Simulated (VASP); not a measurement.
Set up this calculation in VASP 6.6.1, as the native input.

```
Task                   : relaxation of cell and atoms
Functional             : LDA
Potentials or basis    : VASP PAW LDA potentials, release 64 (Mg, O)
Cutoff                 : 600 eV
k mesh                 : 10 × 10 × 10
Occupations            : gaussian, width 0.02 eV
Spin                   : no spin polarisation
Dipole correction      : no
Further INCAR settings : ALGO = Normal; EDIFF = 1e-06; IBRION = 2; EDIFFG = -0.005; NSW = 70; ISIF = 3
```

The structure of MgO lies in POSCAR:

```
MgO
1.0
    0.0000000000      2.1085000000      2.1085000000
    2.1085000000      0.0000000000      2.1085000000
    2.1085000000      2.1085000000      0.0000000000
Mg O
1 1
Direct
    0.0000000000      0.0000000000      0.0000000000
    0.5000000000      0.5000000000      0.5000000000
```

One way to write it, as run:

INCAR

```
SYSTEM = MgO
PREC     = Accurate       ! precision mode
ENCUT    = 600            ! plane-wave cutoff, eV
EDIFF    = 1E-6           ! SCF threshold, eV
ISMEAR   = 0              ! smearing method
SIGMA    = 0.02           ! smearing width, eV
LREAL    = .False.        ! projectors in reciprocal space
LASPH    = .True.         ! aspherical terms in the spheres
NELM     = 60             ! most SCF steps
ALGO     = Normal         ! electronic algorithm
ISIF     = 3              ! what is computed and relaxed
LWAVE    = .False.        ! write WAVECAR
LCHARG   = .False.        ! write CHGCAR
GGA      = CA             ! functional
IBRION   = 2              ! ionic algorithm
NSW      = 70             ! ionic steps
EDIFFG   = -0.005         ! ionic threshold
```

KPOINTS

```
regular mesh
0
Gamma
  10 10 10
  0 0 0
```

Potentials or basis: VASP PAW LDA potentials, release 64 (Mg, O).

Launch:

```bash
$ cat potpaw_LDA.64/Mg/POTCAR potpaw_LDA.64/O/POTCAR > POTCAR
$ mpirun -np 1 vasp_std > vasp.out
```

It gave:

```
Relaxed volume                        : 8.89 Å³/atom
Relaxed cell                          : a = 2.930 Å, b = 2.930 Å, c = 2.930 Å, α = 60.00°, β = 60.00°, γ = 60.00°
Space group after relaxing (to 0.1 Å) : Fm-3m (No. 225)
Energy gained by relaxing             : 13.4 meV/atom
Ionic steps                           : 3
Pressure after relaxing               : 0.0 GPa
Band gap on the k mesh                : 5.16 eV
```

Wall time 15 s on 1 thread of Intel(R) Xeon(R) Platinum 8375C CPU @ 2.90GHz (Ice Lake), on a shared host, peak memory 0.14 GiB.
